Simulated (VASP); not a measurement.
# B2C (P1) in VASP: a series of runs

B2C is run at these levels: PBE; tasks: relaxation of cell and atoms.

All numbers are computed with VASP 6.6.1; they aren't measurements. Logs are shortened: lines on timing, memory, paths and dates and some standing lists are left out, and cuts for length are marked.

**1. The cell of the first run**

The typed cell holds 6 atoms: a = 2.568 Å, b = 3.417 Å, c = 4.323 Å, α = 87.44°, β = 90.57°, γ = 92.80°.

**2. Relaxation of cell and atoms, PBE**

Input file INCAR:

```
SYSTEM = B2C
ALGO = Normal
EDIFF = 1E-6
EDIFFG = -0.025
ENCUT = 600
GGA = PE
IBRION = 2
ISIF = 3
ISMEAR = 0
LASPH = .TRUE.
LCHARG = .FALSE.
LREAL = .FALSE.
LWAVE = .FALSE.
NELM = 60
NSW = 80
PREC = Accurate
SIGMA = 0.2
```

Input file KPOINTS:

```
k-points
0
G
  8 6 6
  0 0 0
```

Input file POSCAR:

```
B2C
1.0
   -1.2937658719      2.2169813679     -0.0640772354
    0.1041688785     -0.0338172440      3.4150374357
    3.7534889681      2.1431910107      0.0999824702
B C
4 2
Direct
    0.5176106967      0.7570350710      0.5037351711
    1.0115773206      0.7320595490      0.9781001300
    0.4744008526      0.2520016034      0.4962127400
    0.9786822084      0.2690010529      1.0345602495
    0.5000793761      0.4618842921      0.1413811125
    1.0176495455      0.5280184317      0.6793439303
```

Potentials or basis: VASP PAW PBE potentials, release 64 (B, C).

Started as:

```
$ cat potpaw_PBE.64/B/POTCAR potpaw_PBE.64/C/POTCAR > POTCAR
$ mpirun -np 1 vasp_std > vasp.out
```

OUTCAR:

```text
SYSTEM = B2C
   EDIFF = 1E-6
   EDIFFG = -0.025
   ENCUT = 600
   GGA = PE
   IBRION = 2
   ISIF = 3
   ISMEAR = 0
   LASPH = .TRUE.
   LREAL = .FALSE.
   NELM = 60
   NSW = 80
   PREC = Accurate

 ion  position               nearest neighbor table
   1  0.518  0.757  0.504-   6 1.64   6 1.69   3 1.70   3 1.73   5 1.90
   2  0.012  0.732  0.978-   6 1.50   4 1.59   5 1.71   5 1.72   4 1.87
   3  0.474  0.252  0.496-   5 1.66   1 1.70   1 1.73   6 1.76   6 1.84
   4  0.979  0.269  0.035-   5 1.51   5 1.54   2 1.59   6 1.74   2 1.87
   5  0.500  0.462  0.141-   4 1.51   4 1.54   3 1.66   2 1.71   2 1.72   1 1.90
   6  0.018  0.528  0.679-   2 1.50   1 1.64   1 1.69   4 1.74   3 1.76   3 1.84

  LATTYP: Found a triclinic cell.
 ALAT       =     2.5676725665
 B/A-ratio  =     2.6014845741
 C/A-ratio  =     1.3306965994
 COS(alpha) =     0.0086390957
 COS(beta)  =     0.0488497016
 COS(gamma) =     0.7623125739

  Lattice vectors:

 A1 = (  -1.2937658719,   2.2169813679,  -0.0640772354)
 A2 = (   1.1659572243,   6.5771537465,  -0.0281720006)
 A3 = (  -0.1041688785,   0.0338172440,  -3.4150374357)

Analysis of symmetry for initial positions (statically):
=====================================================================
 Subroutine PRICEL returns:
 Original cell was already a primitive cell.

 Routine SETGRP: Setting up the symmetry group for a
 triclinic supercell.

 Subroutine GETGRP returns: Found  1 space group operations
 (whereof  1 operations were pure point group operations)
 out of a pool of  2 trial point group operations.

The static configuration has the point symmetry C_1 .

Analysis of symmetry for dynamics (positions and initial velocities):
=====================================================================
 Subroutine PRICEL returns:
 Original cell was already a primitive cell.

 Routine SETGRP: Setting up the symmetry group for a
 triclinic supercell.

 Subroutine GETGRP returns: Found  1 space group operations
 (whereof  1 operations were pure point group operations)
 out of a pool of  2 trial point group operations.

The dynamic configuration has the point symmetry C_1 .

 Subroutine INISYM returns: Found  1 space group operations
 (whereof  1 operations are pure point group operations),
 and found     1 'primitive' translations

----------------------------------------------------------------------------------------

[... 136 lines left out ...]
 maximum number of plane-waves:      1281
 NGX is ok and might be reduce to    24

--------------------------------------- Ionic step        1  -------------------------------------------

 number of electron      20.0000000 magnetization

 Free energy of the ion-electron system (eV)
  ---------------------------------------------------
  ext. energy  EPLUGINS =         0.00000000
  ---------------------------------------------------
  free energy    TOTEN  =       -41.45978656 eV

  energy without entropy =      -41.44935770  energy(sigma->0) =      -41.45457213

------------------------ aborting loop because EDIFF is reached ----------------------------------------

  FORCE on cell =-STRESS in cart. coord.  units (eV):
  Direction    XX          YY          ZZ          XY          YZ          ZX
  --------------------------------------------------------------------------------------
  -------------------------------------------------------------------------------------
  Total        9.5149899      8.8584297     -1.6328794      1.9249719      1.7971396     -3.0054345
  in kB      402.8091842    375.0142533    -69.1265903     81.4920862     76.0804107   -127.2325680
  external PRESSURE =     236.2322824 kB  Pullay stress =       0.0000000 kB
[... 101 lines left out ...]
  FREE ENERGIE OF THE ION-ELECTRON SYSTEM (eV)
  ---------------------------------------------------
  free  energy   TOTEN  =       -42.7508235997 eV

  energy  without entropy=      -42.7380398387  energy(sigma->0) =      -42.74443172

[... ionic steps 4 to 16 ...]

--------------------------------------- Ionic step       17  -------------------------------------------

 number of electron      19.9999999 magnetization

------------------------ aborting loop because EDIFF is reached ----------------------------------------
[... 75 lines left out ...]
--------------------------------------- Ionic step       19  -------------------------------------------

 number of electron      19.9999999 magnetization

 Free energy of the ion-electron system (eV)
  ---------------------------------------------------
  ext. energy  EPLUGINS =         0.00000000
  ---------------------------------------------------
  free energy    TOTEN  =       -43.10348217 eV

  energy without entropy =      -43.09227893  energy(sigma->0) =      -43.09788055

 E-fermi :   7.6286     XC(G=0): -12.2193

 val. band max:        7.6212023051   @ k =  -0.0000   0.3333  -0.0000
 cond. band min:       7.7524059718   @ k =  -0.3750  -0.3333   0.1667
 fundamental gap:      0.1312036667
 Fermi energy:         7.6286428322

 k-point     1 :       0.0000    0.0000    0.0000
  band No.  band energies     occupation
      1     -11.0551      2.00000
      2      -6.1915      2.00000
      3      -4.6499      2.00000
      4       0.5055      2.00000
      5       1.6455      2.00000
      6       2.9465      2.00000
      7       3.4182      2.00000
      8       4.0521      2.00000
      9       6.2304      2.00000
     10       6.2424      2.00000
     11      10.9142      0.00000
     12      11.7198      0.00000
     13      13.8391      0.00000
     14      13.8451      0.00000
[... 377 lines left out ...]
      1      -9.2101      2.00000
      2      -4.5442      2.00000
      3      -3.3901      2.00000
      4      -3.3693      2.00000
      5       0.0332      2.00000
      6       1.2668      2.00000
      7       2.6641      2.00000
      8       2.9514      2.00000
      9       4.6982      2.00000
     10       6.5555      2.00000
     11       7.8435      0.12866
     12      12.0649      0.00000
     13      14.2613      0.00000
     14      14.4558      0.00000

 [... further k-points ...]

------------------------ aborting loop because EDIFF is reached ----------------------------------------

  FORCE on cell =-STRESS in cart. coord.  units (eV):
  Direction    XX          YY          ZZ          XY          YZ          ZX
  --------------------------------------------------------------------------------------
  -------------------------------------------------------------------------------------
  Total        0.0097383      0.0165989     -0.0307805     -0.0226122     -0.0026435     -0.0124692
  in kB        0.3925621      0.6691230     -1.2408026     -0.9115302     -0.1065634     -0.5026497
  external PRESSURE =      -0.0597058 kB  Pullay stress =       0.0000000 kB
[... 21 lines left out ...]
  FREE ENERGIE OF THE ION-ELECTRON SYSTEM (eV)
  ---------------------------------------------------
  free  energy   TOTEN  =       -43.1034821663 eV

  energy  without entropy=      -43.0922789327  energy(sigma->0) =      -43.09788055

 reached required accuracy - stopping structural energy minimisation
```

OSZICAR:

```text
N       E                     dE             d eps       ncg     rms          rms(c)
DAV:   1     0.567508386497E+02    0.56751E+02   -0.11168E+04  4144   0.150E+03
DAV:   2    -0.403227028432E+02   -0.97074E+02   -0.93679E+02  5388   0.260E+02
[... 143 lines left out ...]
  18 F= -.43103450E+02 E0= -.43097851E+02  d E =-.336218E-04
       N       E                     dE             d eps       ncg     rms          rms(c)
DAV:   1    -0.431034857707E+02   -0.35947E-04   -0.25276E-03  4372   0.426E-01    0.142E-02
DAV:   2    -0.431034838340E+02    0.19367E-05   -0.50634E-05  5890   0.611E-02    0.769E-03
DAV:   3    -0.431034821606E+02    0.16734E-05   -0.61906E-06  5248   0.199E-02    0.200E-03
DAV:   4    -0.431034821663E+02   -0.57826E-08   -0.66717E-07  3320   0.678E-03
  19 F= -.43103482E+02 E0= -.43097881E+02  d E =-.659455E-04
```

Run time: 5.6 min. Hardware: 1 thread of AMD EPYC 9R45 (Zen 5), shared host; peak memory 0.19 GiB.

What came out:

```
Free energy                           : -43.1035 eV
Relaxed volume                        : 6.62 Å³/atom
Relaxed cell                          : a = 2.624 Å, b = 3.335 Å, c = 4.542 Å, α = 89.99°, β = 89.99°, γ = 90.00°
Space group after relaxing (to 0.1 Å) : P-6m2 (No. 187)
Energy gained by relaxing             : 273.9 meV/atom
Ionic steps                           : 19
Pressure after relaxing               : 0.0 GPa
Largest force after relaxing          : 0.010 eV/Å
Band gap on the k mesh                : zero (bands 10 and 11 overlap by 3.61 eV)
```

Forces on the atoms (eV/Å):
```
B    0.005  0.003  0.006
B    0.002 -0.004 -0.003
B   -0.010  0.000  0.001
B    0.000  0.005  0.000
C    0.003  0.004 -0.001
C    0.000 -0.008 -0.004
```

Step by step:
| step | energy change (eV) | largest force (eV/Å) | pressure (GPa) | volume (Å³) |
| --- | --- | --- | --- | --- |
| 1 | 0.0000 | 5.5868 | 23.62 | 37.85 |
| 2 | 1.0710 | 11.4197 | -3.56 | 43.03 |
| 3 | -1.2910 | 1.8408 | -0.74 | 39.94 |
| 4 | -1.4979 | 1.7947 | -1.74 | 40.41 |
| 5 | -1.5512 | 0.7355 | -2.02 | 40.28 |
| 6 | -1.5845 | 1.5729 | -1.43 | 39.97 |
| 7 | -1.5979 | 0.8711 | -1.79 | 40.08 |
| 8 | -1.6262 | 0.4660 | 1.32 | 39.59 |
| 9 | -1.6276 | 0.3126 | 0.69 | 39.68 |
| 10 | -1.6388 | 0.1783 | 0.37 | 39.70 |
| 11 | -1.6402 | 0.2210 | 0.27 | 39.70 |
| 12 | -1.6427 | 0.2146 | -0.18 | 39.76 |
| 13 | -1.6428 | 0.1728 | -0.12 | 39.75 |
| 14 | -1.6429 | 0.1494 | 0.09 | 39.75 |
| 15 | -1.6434 | 0.0523 | -0.01 | 39.75 |
| 16 | -1.6436 | 0.0483 | -0.05 | 39.75 |
| 17 | -1.6436 | 0.0525 | -0.05 | 39.75 |
| 18 | -1.6437 | 0.0463 | 0.02 | 39.74 |
| 19 | -1.6437 | 0.0102 | -0.01 | 39.75 |

Final structure:
```xyz
6
Lattice="-1.3121 2.2726 0.0006 0.0021 0.0002 3.3345 3.9333 2.2715 -0.0018" Properties=species:S:1:pos:R:3 pbc="T T T"
B     1.3115    2.2723    2.4840
B     0.0013    0.0006    2.4851
B     1.3122    2.2722    0.8488
B    -1.3112    2.2722    0.8504
C     0.0003    1.5147    1.6674
C     2.6230    1.5146    1.6662
```

Levels at points of the mesh, in eV from the Fermi level:
```csv
k point,band 6,band 7,band 8,band 9,band 10,band 11,band 12,band 13,band 14
"(0.00, 0.00, 0.00)",-4.68,-4.21,-3.58,-1.40,-1.39,3.29,4.09,6.21,6.22
"(0.50, 0.00, 0.00)",-7.74,-4.20,-4.20,-3.59,-3.59,4.78,4.78,5.85,5.85
"(0.00, 0.50, 0.00)",-5.48,-3.94,-0.81,-0.80,2.03,3.96,4.74,5.76,5.88
"(0.50, 0.50, 0.00)",-7.97,-6.78,-6.78,-3.44,-3.44,-0.10,-0.10,9.22,9.23
"(0.00, 0.00, 0.50)",-5.63,-5.02,-5.02,-3.40,-3.40,4.86,4.87,7.52,7.53
"(0.50, 0.00, 0.50)",-4.67,-4.22,-4.21,-3.58,-3.58,3.30,3.30,4.08,4.09
"(0.00, 0.50, 0.50)",-5.91,-2.70,-2.69,-0.58,-0.58,5.08,5.08,5.46,5.46
"(0.50, 0.50, 0.50)",-7.31,-5.49,-5.49,-3.93,-3.92,3.97,3.97,4.76,4.76
```

**3. Relaxation of cell and atoms, PBE**

Input file INCAR:

```
SYSTEM = B2C
PREC     = Accurate       ! precision mode
ENCUT    = 600            ! plane-wave cutoff, eV
EDIFF    = 1E-6           ! SCF threshold, eV
ISMEAR   = 0              ! smearing method
SIGMA    = 0.2            ! smearing width, eV
LREAL    = .FALSE.        ! projectors in reciprocal space
LASPH    = .TRUE.         ! aspherical terms in the spheres
NELM     = 60             ! most SCF steps
ALGO     = Normal         ! electronic algorithm
ISIF     = 3              ! what is computed and relaxed
LWAVE    = .FALSE.        ! write WAVECAR
LCHARG   = .FALSE.        ! write CHGCAR
GGA      = PE             ! functional
IBRION   = 2              ! ionic algorithm
NSW      = 80             ! ionic steps
EDIFFG   = -0.025         ! ionic threshold
```

Input file KPOINTS:

```
Automatic mesh
0
G
  8 4 4
  0 0 0
```

Input file POSCAR:

```
B2C
1.0
   -2.8355670256      0.0622518893     -0.0090314790
    0.1243585441     -5.4004186685     -0.0220465028
    1.0337369999      1.7250493451      6.0334497705
B C
8 4
Direct
    0.0595679281      0.2199210520      0.8625394588
    0.0458210321      0.7302000945      0.8712416667
    0.6513473872      0.2873103325      0.6468498102
    0.5744862606      0.9194810115      0.6321845859
    0.9477825271      0.2638363253      0.1323849687
    0.9413971794      0.7802657352      0.1325445873
    0.4375610533      0.0414172919      0.3637670064
    0.4207201817      0.7624111821      0.3745728237
    0.0951772232      0.9329876846      0.7629056680
    0.0696839706      0.4368968256      0.7369654209
    0.9035564108      0.0807018589      0.2436131985
    0.8528988459      0.5445706059      0.2404308051
```

Potentials or basis: VASP PAW PBE potentials, release 64 (B, C).

Started as:

```
$ cat potpaw_PBE.64/B/POTCAR potpaw_PBE.64/C/POTCAR > POTCAR
$ mpirun -np 1 vasp_std > vasp.out
```

Wall time 20 min (1 thread of AMD EPYC 9R45 (Zen 5), shared host); peak memory 0.31 GiB.

The run converged. Its results:

- Free energy: -87.5226 eV
- Relaxed volume: 7.63 Å³/atom
- Relaxed cell: a = 2.755 Å, b = 5.547 Å, c = 6.331 Å, α = 106.30°, β = 99.22°, γ = 90.00°
- Space group after relaxing (to 0.1 Å): P-1 (No. 2)
- Energy gained by relaxing: 421.4 meV/atom
- Ionic steps: 28
- Pressure after relaxing: 0.1 GPa
- Largest force after relaxing: 0.025 eV/Å
- Band gap on the k mesh: zero (bands 20 and 21 overlap by 2.38 eV)

Forces on the atoms (eV/Å):
```
B    0.004 -0.007 -0.009
B    0.000 -0.001 -0.008
B    0.007 -0.007  0.002
B    0.013  0.000  0.004
B    0.001  0.000  0.007
B   -0.001  0.003  0.015
B   -0.023  0.008  0.004
B   -0.008 -0.015  0.015
C    0.018  0.003 -0.007
C    0.009 -0.011 -0.008
C   -0.008  0.009 -0.014
C   -0.011  0.018 -0.002
```

The path:
```csv
step,energy change (eV),largest force (eV/Å),pressure (GPa),volume (Å³)
1,0.0000,10.4284,13.21,92.18
2,-0.5264,8.0023,-6.36,100.66
3,-3.2893,4.3300,-8.22,95.86
4,-4.1995,3.7773,-0.14,92.68
5,-4.4460,2.4558,-4.18,93.62
6,-4.8157,1.8914,2.05,90.79
7,-4.8451,1.1895,0.30,91.40
8,-4.9744,0.7327,0.82,90.97
9,-4.9745,0.7641,0.85,90.96
10,-5.0160,0.4690,0.01,91.23
11,-5.0169,0.3414,0.10,91.19
12,-5.0295,0.3156,0.02,91.31
13,-5.0295,0.3169,0.02,91.31
14,-5.0396,0.1593,0.05,91.38
15,-5.0414,0.2206,0.07,91.43
16,-5.0487,0.1153,-0.09,91.51
17,-5.0500,0.1476,-0.19,91.56
18,-5.0530,0.0894,-0.08,91.52
19,-5.0532,0.1468,-0.04,91.51
20,-5.0546,0.0627,0.16,91.46
21,-5.0546,0.0689,0.21,91.46
22,-5.0554,0.0421,0.05,91.53
23,-5.0554,0.0489,-0.01,91.56
24,-5.0557,0.0352,-0.09,91.59
25,-5.0557,0.0422,-0.10,91.60
26,-5.0560,0.0307,0.02,91.57
27,-5.0560,0.0402,0.12,91.54
28,-5.0563,0.0249,0.10,91.56
```

Final structure:
```
CELL_PARAMETERS angstrom
-2.75504 0.00131 0.00275
-0.00282 -5.54669 -0.00209
1.02094 1.77421 5.99144
ATOMIC_POSITIONS crystal
B 0.08762 0.20587 0.86911
B 0.07004 0.70746 0.85861
B 0.54746 0.30240 0.64986
B 0.54509 0.93967 0.61717
B 0.93003 0.29258 0.14141
B 0.91247 0.79419 0.13084
B 0.45484 0.06033 0.38276
B 0.45236 0.69731 0.35007
C 0.09708 0.91662 0.74548
C 0.08447 0.42237 0.74423
C 0.90317 0.08356 0.25470
C 0.91538 0.57765 0.25576
```

Levels at points of the mesh, in eV from the Fermi level:
```tsv
k point	band 16	band 17	band 18	band 19	band 20	band 21	band 22	band 23	band 24	band 25
(0.00, 0.00, 0.00)	-2.35	-1.62	-1.47	-0.38	0.07	3.77	3.87	5.03	5.09	5.22
(0.50, 0.00, 0.00)	-3.38	-2.79	-2.22	-1.92	-1.39	-1.23	-0.43	1.84	3.22	4.59
(0.00, 0.50, 0.00)	-1.95	-1.90	-0.92	-0.53	-0.40	3.27	4.22	5.17	5.58	5.84
(0.50, 0.50, 0.00)	-3.51	-2.95	-2.42	-1.93	-1.11	-0.82	-0.06	1.17	2.00	5.86
(0.00, 0.00, 0.50)	-1.58	-1.56	-0.97	-0.78	1.15	3.01	3.65	4.66	4.93	5.34
(0.50, 0.00, 0.50)	-3.67	-3.18	-2.71	-1.91	-1.64	0.48	0.56	1.04	1.64	6.02
(0.00, 0.50, 0.50)	-1.95	-1.83	-1.76	-0.61	1.06	3.75	4.03	4.86	5.54	6.10
(0.50, 0.50, 0.50)	-3.55	-3.21	-3.20	-2.09	-0.82	-0.39	-0.18	1.41	1.82	4.31
```

The gap in the log of VASP goes by the Fermi energy; the results here count the filled bands.